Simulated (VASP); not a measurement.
VN2: single point with PBE

Crystal: VN2.

```
V N
1.0
    -2.08601    2.08601    2.64721
     2.08601   -2.08601    2.64721
     2.08601    2.08601   -2.64721
V N
2 4
Cartesian
  0.0000 0.0000 1.3236
  0.0000 0.0000 3.9708
  2.5598 0.4738 0.0000
  1.6122 0.4738 2.6472
  -0.4738 1.6122 2.6472
  0.4738 1.6122 0.0000
```

This cell differs from its parent crystal: ratio of the length along z to the lengths across it x 1.1, volume and fractional coordinates fixed.

```yaml
Program: VASP 6.6.1
Task: single point
Functional: PBE
Potentials_or_basis: VASP PAW PBE potentials, release 64 (V_sv, N)
Cutoff: 520 eV
k_mesh: 18 × 18 × 18
Occupations: gaussian, width 0.15 eV
Spin: no spin polarisation
Dipole_correction: no
Further_INCAR_settings: ALGO = Normal; EDIFF = 1e-06; NBANDS = 32
```

```yaml
Pressure: 5.6 GPa
Largest_force: 0.535 eV/Å
Band_gap_on_the_k_mesh: zero (band 23 reaches 11.88 eV, above the bottom of band 24 at 11.29 eV)
```

Forces in eV/Å, atoms in the order of the input:
```
V    0.000  0.000  0.000
V    0.000  0.000  0.000
N    0.378  0.378  0.000
N   -0.378  0.378  0.000
N   -0.378 -0.378  0.000
N    0.378 -0.378  0.000
```

Stress tensor (GPa, compression positive):
```
 20.05   0.00   0.00
  0.00  20.05   0.00
  0.00   0.00 -23.45
```

Levels at points of the mesh, in eV from the Fermi level:
| k point | band 20 | band 21 | band 22 | band 23 | band 24 | band 25 | band 26 | band 27 |
| --- | --- | --- | --- | --- | --- | --- | --- | --- |
| (0.00, 0.00, 0.00) | -2.83 | -2.47 | -2.47 | -1.86 | 0.73 | 0.73 | 0.89 | 1.01 |
| (0.50, 0.00, 0.00) | -3.19 | -3.09 | -3.09 | 0.28 | 0.28 | 0.77 | 0.77 | 0.83 |
| (0.50, 0.50, 0.00) | -4.39 | -2.63 | -2.35 | -0.89 | 0.42 | 0.54 | 1.31 | 1.61 |
| (0.50, 0.50, 0.50) | -2.65 | -2.65 | -0.89 | -0.39 | 0.21 | 0.35 | 0.77 | 1.47 |

Wall time 18 min on 1 thread of Intel Xeon 8259CL, with other jobs on the host, peak memory 0.61 GiB.

Caveat: the run has no spin polarisation.
